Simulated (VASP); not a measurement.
A run of VASP 6.6.1:

The input INCAR:

```
SYSTEM = Al16H
ALGO = Normal
EDIFF = 1E-6
ENCUT = 400
GGA = PE
GGA_COMPAT = .FALSE.
ISIF = 2
ISMEAR = -1
LASPH = .TRUE.
LCHARG = .FALSE.
LREAL = .FALSE.
LWAVE = .FALSE.
NBANDS = 38
NELM = 120
NELMDL = -8
PREC = Accurate
SIGMA = 0.1
```

The input KPOINTS:

```
k-points
0
G
  2 3 1
  0 0 0
```

File POSCAR:

```
Al16H
1.0
    8.1000000000      0.0000000000      0.0000000000
    0.0000000000      5.7275650000      0.0000000000
    0.0000000000      0.0000000000     16.2956740000
Al H
16 1
Direct
    0.2500000000      0.2499999564      0.0613659797
    0.7500000000      0.2499999564      0.0613659797
    0.2500000000      0.7500000436      0.0613659797
    0.7500000000      0.7500000436      0.0613659797
   -0.0000300000      0.0001250095      0.1315992821
    0.4999239506     -0.0000450453      0.1385593502
   -0.0000669136      0.5000648618      0.1373925988
    0.4999255556      0.5000028808      0.1393802429
    0.2506304938      0.2506662081      0.2278610262
    0.7489124691      0.2506784297      0.2278666719
    0.2505516049      0.7492934607      0.2278447028
    0.7489919753      0.7492808899      0.2278504099
   -0.0002686420      0.0000745518      0.2958391902
    0.4997204938     -0.0000850274      0.3065825323
   -0.0002862963      0.4995988697      0.3070761602
    0.4997246914      0.5000440851      0.3068944555
   -0.0001653086      0.5023131121      0.4055256628
```

Potentials or basis: VASP PAW PBE potentials, release 64 (Al, H).

Launch:

```bash
$ cat potpaw_PBE.64/Al/POTCAR potpaw_PBE.64/H/POTCAR > POTCAR
$ mpirun -np 1 vasp_std > vasp.out
```

Hardware: 1 thread of Intel Xeon 8481C (shared host).

**Question.** Estimate the wall time of this run.

**Answer.** Run time: 4.8 min on 1 thread of Intel Xeon 8481C, with other jobs on the host, peak memory 0.52 GiB. Counts: scf iterations 25, k points 4.
